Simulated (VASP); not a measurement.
# FeS2 (Pnnm) in VASP: single point with PBE

Aim: the single point of FeS2 with PBE.

All numbers are computed with VASP 6.6.1; they aren't measurements. Logs are shortened: lines on timing, memory, paths and dates and some standing lists are left out, and cuts for length are marked.

## 1. The cell of the first run

It takes space group Pnnm (No. 58, orthorhombic). The conventional cell has a = 4.439 Å, b = 5.410 Å, c = 3.389 Å, α = 90.00°, β = 90.00°, γ = 90.00°. Fe (site symmetry 2/m) has 6 S at 2.23 to 2.24 Å within 2.9 Å. Within 3.7 Å of S (site symmetry m) lie 6 Fe at 2.23 to 3.63 Å and 12 S at 2.28 to 3.39 Å.

## 2. Single point, PBE

POSCAR

```
FeS2
1.0
    4.4389212667      0.0000000000      0.0000000000
    0.0000000000      5.4097833864      0.0000000000
    0.0000000000      0.0000000000      3.3893446617
Fe S
2 4
Direct
    0.0000000000      0.0000000000      0.0000000000
    0.5000000000      0.5000000000      0.5000000000
    0.2062736458      0.3751842722      0.0000000000
    0.2937263542      0.8751842722      0.5000000000
    0.7937263542      0.6248157278      0.0000000000
    0.7062736458      0.1248157278      0.5000000000
```

INCAR.step1

```
ALGO = Normal
EDIFF = 1E-6
ENCUT = 510
GGA = PE
GGA_COMPAT = F
ISIF = 2
ISMEAR = 0
LASPH = T
LCHARG = T
LMAXMIX = 4
LORBIT = 11
LREAL = F
LWAVE = F
NBANDS = 37
NEDOS = 2001
NELM = 120
PREC = Accurate
SIGMA = 0.02
```

KPOINTS.step1

```
k-points
0
Gamma
  6 6 8
```

INCAR.step2

```
ALGO = Normal
EDIFF = 1E-6
ENCUT = 510
GGA = PE
GGA_COMPAT = F
ICHARG = 11
ISIF = 2
ISMEAR = -5
LASPH = T
LCHARG = F
LMAXMIX = 4
LORBIT = 11
LREAL = F
LWAVE = F
NEDOS = 2001
NELM = 120
PREC = Accurate
SIGMA = 0.02
```

KPOINTS.step2

```
k-points
0
Gamma
  9 9 12
```

Potentials or basis: VASP PAW PBE potentials, release 64 (Fe_sv, S).

Started as:

```bash
> cat potpaw_PBE.64/Fe_sv/POTCAR potpaw_PBE.64/S/POTCAR > POTCAR
> cp INCAR.step1 INCAR
> cp KPOINTS.step1 KPOINTS
> mpirun -np 1 vasp_std > vasp.out
> cp INCAR.step2 INCAR
> cp KPOINTS.step2 KPOINTS
> mpirun -np 1 vasp_std > vasp.out
```

OUTCAR:

```text
EDIFF = 1E-6
   ENCUT = 510
   GGA = PE
   ICHARG = 11
   ISIF = 2
   ISMEAR = -5
   LASPH = T
   LORBIT = 11
   LREAL = F
   NELM = 120
   PREC = Accurate

 ion  position               nearest neighbor table
   1  0.000  0.000  0.000-   3 2.23   5 2.23   4 2.24   6 2.24   4 2.24   6 2.24
   2  0.500  0.500  0.500-   4 2.23   6 2.23   5 2.24   3 2.24   3 2.24   5 2.24
   3  0.206  0.375  0.000-   1 2.23   2 2.24   2 2.24   5 2.28
   4  0.294  0.875  0.500-   2 2.23   1 2.24   1 2.24   6 2.28
   5  0.794  0.625  0.000-   1 2.23   2 2.24   2 2.24   3 2.28
   6  0.706  0.125  0.500-   2 2.23   1 2.24   1 2.24   4 2.28

  LATTYP: Found a simple orthorhombic cell.
 ALAT       =     3.3893446617
 B/A-ratio  =     1.3096694818
 C/A-ratio  =     1.5961148618

  Lattice vectors:

 A1 = (   0.0000000000,   0.0000000000,   3.3893446617)
 A2 = (   4.4389212667,   0.0000000000,   0.0000000000)
 A3 = (   0.0000000000,   5.4097833864,   0.0000000000)

Analysis of symmetry for initial positions (statically):
=====================================================================
 Subroutine PRICEL returns:
 Original cell was already a primitive cell.

 Routine SETGRP: Setting up the symmetry group for a
 simple orthorhombic supercell.

 Subroutine GETGRP returns: Found  8 space group operations
 (whereof  4 operations were pure point group operations)
 out of a pool of  8 trial point group operations.

The static configuration has the point symmetry C_2h.
 The point group associated with its full space group is D_2h.

Analysis of symmetry for dynamics (positions and initial velocities):
=====================================================================
 Subroutine PRICEL returns:
 Original cell was already a primitive cell.

 Routine SETGRP: Setting up the symmetry group for a
 simple orthorhombic supercell.

 Subroutine GETGRP returns: Found  8 space group operations
 (whereof  4 operations were pure point group operations)
 out of a pool of  8 trial point group operations.

The dynamic configuration has the point symmetry C_2h.
 The point group associated with its full space group is D_2h.

 Subroutine INISYM returns: Found  8 space group operations
 (whereof  4 operations are pure point group operations),
 and found     1 'primitive' translations

[... 114 lines left out ...]
   PSTRESS=    0.0 pullay stress
   NELECT =      56.0000    total number of electrons
   NUPDOWN=      -1.0000    fix difference up-down
   EMIN   =  10.00;   EMAX   =-10.00  energy-range for DOS
   EFERMI =   0.00;   METHOD = LEGACY
   ISMEAR =    -5;   SIGMA  =   0.02  broadening in eV -4-tet -1-fermi 0-gaus
   EFERMI_NEDOS =   21; number of points for ismear=-14 and -15
   IALGO  =     38    algorithm
   IMIX   =      4    mixing-type and parameters
     AMIX     =   0.40;   BMIX     =  1.00
     AMIX_MAG =   1.60;   BMIX_MAG =  1.00
  volume/ion in A,a.u.               =      13.57        91.54
  Fermi-wavevector in a.u.,A,eV,Ry     =   1.445262  2.731149 28.419595  2.088781
  Thomas-Fermi vector in A             =   2.563464
   LORBIT       =     11    0 simple, 1 ext, 2 COOP (PROOUT), +10 PAW based schemes
   GGA     = PE    functional components
   LHFCALC =     F    Hartree Fock is set to
   AEXX    =    0.0000 exact exchange contribution
   IVDW    =     0    specifies the selected vdW correction
   LEPSILON=     F    determine dielectric tensor
   LRPA    =     F    only Hartree local field effects (RPA)
 non-spin polarized calculation
 Fermi weights with tetrahedron method with Bloechl corrections
  energy-cutoff  :      510.00
  volume of cell :       81.39
 maximum number of plane-waves:      2146
 NGX is ok and might be reduce to    36

 number of electron      55.9999976 magnetization

 Free energy of the ion-electron system (eV)
  ---------------------------------------------------
  ext. energy  EPLUGINS =         0.00000000
  ---------------------------------------------------
  free energy    TOTEN  =       -36.36699280 eV

  energy without entropy =      -36.36699280  energy(sigma->0) =      -36.36699280

 E-fermi :   9.4765     XC(G=0): -11.8805

 val. band max:        9.4765401089   @ k =   0.0000   0.4444   0.2500
 cond. band min:      10.3784509763   @ k =   0.0000   0.4444   0.5000
 fundamental gap:      0.9019108675
 Fermi energy:         9.4765471695

 k-point     1 :       0.0000    0.0000    0.0000
  band No.  band energies     occupation
      1     -77.0845      2.00000
      2     -77.0843      2.00000
      3     -43.2692      2.00000
      4     -43.2680      2.00000
      5     -43.1335      2.00000
      6     -43.1331      2.00000
[... 853 lines left out ...]
     32      11.8085      0.00000
     33      12.2853      0.00000

 [... further k-points ...]

------------------------ aborting loop because EDIFF is reached ----------------------------------------

  FORCE on cell =-STRESS in cart. coord.  units (eV):
  Direction    XX          YY          ZZ          XY          YZ          ZX
  --------------------------------------------------------------------------------------
  -------------------------------------------------------------------------------------
  Total       -0.5961015     -0.6098787     -0.5640964      0.0000000      0.0000000      0.0000000
  in kB      -11.7343147    -12.0055208    -11.1042915      0.0000000      0.0000000      0.0000000
  external PRESSURE =     -11.6147090 kB  Pullay stress =       0.0000000 kB

 VOLUME and BASIS-vectors are now :
 -----------------------------------------------------------------------------
  energy-cutoff  :      510.00
  volume of cell :       81.39
      direct lattice vectors                 reciprocal lattice vectors
     4.438921267  0.000000000  0.000000000     0.225279959  0.000000000  0.000000000
     0.000000000  5.409783386  0.000000000     0.000000000  0.184850285  0.000000000
     0.000000000  0.000000000  3.389344662     0.000000000  0.000000000  0.295042287

 POSITION                                       TOTAL-FORCE (eV/Angst)
 -----------------------------------------------------------------------------------
      0.00000      0.00000      0.00000         0.000000      0.000000      0.000000
      2.21946      2.70489      1.69467         0.000000      0.000000      0.000000
      0.91563      2.02967      0.00000        -0.013603      0.010426     -0.000000
      1.30383      4.73456      1.69467         0.013603      0.010426      0.000000
      3.52329      3.38012      0.00000         0.013603     -0.010426      0.000000
      3.13509      0.67523      1.69467        -0.013603     -0.010426     -0.000000
 -----------------------------------------------------------------------------------
    total drift:                                0.000000      0.000000      0.000000

  FREE ENERGIE OF THE ION-ELECTRON SYSTEM (eV)
  ---------------------------------------------------
  free  energy   TOTEN  =       -36.3669928005 eV

  energy  without entropy=      -36.3669928005  energy(sigma->0) =      -36.36699280

 total charge

# of ion       s       p       d       tot
------------------------------------------
    1        2.160   6.046   5.625  13.831
    2        2.160   6.046   5.625  13.831
    3        1.346   2.297   0.000   3.643
    4        1.346   2.297   0.000   3.643
    5        1.346   2.297   0.000   3.643
    6        1.346   2.297   0.000   3.643
--------------------------------------------------
tot          9.707  21.279  11.249  42.235
```

OUTCAR.step1:

```text
EDIFF = 1E-6
   ENCUT = 510
   GGA = PE
   ISIF = 2
   ISMEAR = 0
   LASPH = T
   LORBIT = 11
   LREAL = F
[... 1205 lines left out ...]

  FREE ENERGIE OF THE ION-ELECTRON SYSTEM (eV)
  ---------------------------------------------------
  free  energy   TOTEN  =       -36.3669933251 eV

  energy  without entropy=      -36.3669933251  energy(sigma->0) =      -36.36699333

 total charge

# of ion       s       p       d       tot
------------------------------------------
    1        2.160   6.046   5.625  13.832
    2        2.160   6.046   5.625  13.832
    3        1.346   2.297   0.000   3.643
    4        1.346   2.297   0.000   3.643
    5        1.346   2.297   0.000   3.643
    6        1.346   2.297   0.000   3.643
--------------------------------------------------
tot          9.707  21.279  11.250  42.236
```

Wall time 5.3 min (1 thread of Intel Xeon Platinum 8488C (Sapphire Rapids), shared host); peak memory 0.44 GiB.

Results:

* Valence electrons inside the program's atomic spheres: Fe 13.83; S 3.64
